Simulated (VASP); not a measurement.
ZrSe2, 3 atoms in the cell. The structure is trigonal, space group P-3m1 (No. 164). Conventional cell: a = 3.789 Å, b = 3.789 Å, c = 6.181 Å, α = 90.00°, β = 90.00°, γ = 120.00°. Within 3.5 Å of Zr (site symmetry -3m) lie 6 Se at 2.69 Å. Within 3.5 Å of Se (site symmetry 3m) lie 3 Zr at 2.69 Å. 

| Property | Result |
| --- | --- |
| Program | VASP 6.6.1 |
| Task | G0W0 quasiparticle levels |
| Functional | PBE |
| Potentials or basis | VASP PAW PBE potentials, release 64 (Zr_sv_GW, Se_GW) |
| Cutoff | 500 eV |
| k mesh | 6 × 6 × 4 |
| Occupations | gaussian, width 0.01 eV |
| Spin | no spin polarisation |
| Dipole correction | no |
| GW scheme | G0W0 |
| GW iterations | 1 |
| Cutoff of the response function | 150 |
| Frequency points | 48 |
| Empty bands | 320 |
| Further INCAR settings | ALGO = EVGW0; EDIFF = 1e-08; NBANDS = 332 |

Potentials or basis: VASP PAW PBE potentials, release 64 (Zr_sv_GW, Se_GW).

Run with:

```bash
$ cat potpaw_PBE.64/Zr_sv_GW/POTCAR potpaw_PBE.64/Se_GW/POTCAR > POTCAR
$ cp INCAR.step1 INCAR
$ mpirun -np 1 vasp_std > vasp.out
$ cp INCAR.step2 INCAR
$ mpirun -np 1 vasp_std > vasp.out
$ cp INCAR.step3 INCAR
$ mpirun -np 1 vasp_std > vasp.out
```

Hardware: 1 thread of Intel(R) Xeon(R) 6975P-C (Granite Rapids) (shared host).

Q: Estimate the wall time of this run.

A: Wall time 80 min on 1 thread of Intel(R) Xeon(R) 6975P-C (Granite Rapids), with other jobs on the host, peak memory 2.2 GiB. Counts: k points 24.
